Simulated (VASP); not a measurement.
A run of VASP 6.6.1:

File INCAR:

```
SYSTEM = AlSi2N
PREC = Accurate
ENCUT = 600
EDIFF = 1E-6
ISMEAR = 0
SIGMA = 0.2
LREAL = .FALSE.
LASPH = .TRUE.
NELM = 120
ALGO = Normal
ISIF = 2
LWAVE = .FALSE.
LCHARG = .FALSE.
GGA = PE
NBANDS = 26
GGA_COMPAT = .FALSE.
```

Contents of KPOINTS:

```
Automatic mesh
0
G
  4 4 4
  0 0 0
```

The input POSCAR:

```
AlSi2N
1.0
    5.6823551854      0.0000000000      0.0000000000
   -2.8411775927      4.9210639439      0.0000000000
    0.0000000000      0.0000000000      4.7785515366
Al Si N
2 4 2
Direct
    0.0000000000      0.0000000000      0.7856866702
    0.3333333333      0.6666666667      0.5871379461
    0.6666666667      0.3333333333      0.1864178798
    0.1666699836      0.8333300164      0.1864092043
    0.1666699836      0.3333399673      0.1864092043
    0.6666600327      0.8333300164      0.1864092043
    0.3333333333      0.6666666667      0.9702577737
    0.0000000000      0.0000000000      0.4025688174
```

Potentials or basis: VASP PAW PBE potentials, release 64 (Al, Si, N).

Command:

```bash
$ cat potpaw_PBE.64/Al/POTCAR potpaw_PBE.64/Si/POTCAR potpaw_PBE.64/N/POTCAR > POTCAR
$ mpirun -np 1 vasp_std > vasp.out
```

Hardware: 1 thread of Intel(R) Xeon(R) Processor (Emerald Rapids) (shared host).

**Question.** How long does it take, and how much memory?

**Answer.** It took 57 s on 1 thread of Intel(R) Xeon(R) Processor (Emerald Rapids), on a shared host, peak memory 0.3 GiB. Counts: scf iterations 15, k points 13.
